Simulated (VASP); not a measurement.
GaN: single point with PBE

The system is GaN.

```xyz
8
Lattice="4.5280 0.0020 0.0525 -0.0020 -4.4898 0.0374 -0.0525 0.0374 -4.5217" Properties=species:S:1:pos:R:3 pbc="T T T"
Ga    0.0546   -2.0835   -2.2836
Ga    2.3719    0.0535   -2.1949
Ga    2.2798   -2.2717    0.0858
Ga   -0.2152   -0.1147   -0.0275
N     3.2480   -3.3518   -3.3226
N     1.1493   -1.0619   -3.3193
N     1.1207   -3.4013   -1.1405
N     3.4115   -1.1193   -1.0929
```

This cell differs from its parent crystal: atoms moved at random and the cell strained at random.

```yaml
Program: VASP 6.6.1
Task: single point
Functional: PBE
Potentials_or_basis: VASP PAW PBE potentials, release 64 (Ga_d, N)
Cutoff: 520 eV
k_mesh: 6 × 6 × 6
Occupations: gaussian, width 0.05 eV
Spin: no spin polarisation
```

| Quantity | Value |
| --- | --- |
| Pressure | 9.2 GPa |
| Largest force | 5.634 eV/Å |
| Band gap on the k mesh | 1.33 eV, direct |

Forces on the atoms (eV/Å):
```
Ga  -0.125 -3.109  0.784
Ga  -2.598 -0.461  0.415
Ga  -1.626 -0.260 -1.101
Ga   4.322  3.066  1.912
N    2.576  1.014 -0.477
N    0.029  0.859 -1.607
N   -0.801  0.744  1.080
N   -1.777 -1.853 -1.007
```

Stress tensor (GPa, compression positive):
```
 6.54  1.95 -4.29
 1.95  9.67  2.23
-4.29  2.23 11.52
```

Levels at points of the mesh, in eV from the valence-band top:
```
           k point  band 32  band 33  band 34  band 35  band 36  band 37  band 38  band 39  band 40  band 41
(0.00, 0.00, 0.00)    -2.56    -2.47    -0.12    -0.05     0.00     1.33     2.42     3.25     3.96     6.02
(0.50, 0.00, 0.00)    -3.19    -2.31    -1.96    -1.04    -1.00     3.91     4.70     5.53     6.35     6.93
(0.00, 0.50, 0.00)    -3.03    -1.97    -1.88    -1.26    -1.11     3.89     4.47     5.82     6.20     6.83
(0.50, 0.50, 0.00)    -2.55    -1.48    -1.16    -0.94    -0.77     5.41     5.95     6.15     6.54     6.64
(0.00, 0.00, 0.50)    -2.81    -1.66    -1.56    -1.42    -1.30     3.91     4.34     6.03     6.17     6.83
(0.50, 0.00, 0.50)    -2.65    -1.66    -1.36    -0.96    -0.61     5.52     5.96     6.08     6.48     6.72
(0.00, 0.50, 0.50)    -2.92    -1.80    -1.44    -0.70    -0.54     5.67     5.93     6.03     6.30     6.91
(0.50, 0.50, 0.50)    -1.23    -0.86    -0.80    -0.55    -0.41     4.13     4.27     4.32     4.71     7.54
```

It took 8.4 min on 1 thread of Intel Xeon 6975P-C, on a shared host, peak memory 0.44 GiB.

Caveat: the cell differs from its parent crystal (atoms moved at random and the cell strained at random); forces of over 1 eV/Å act on the atoms, so gaps and moduli don't describe the material at rest.
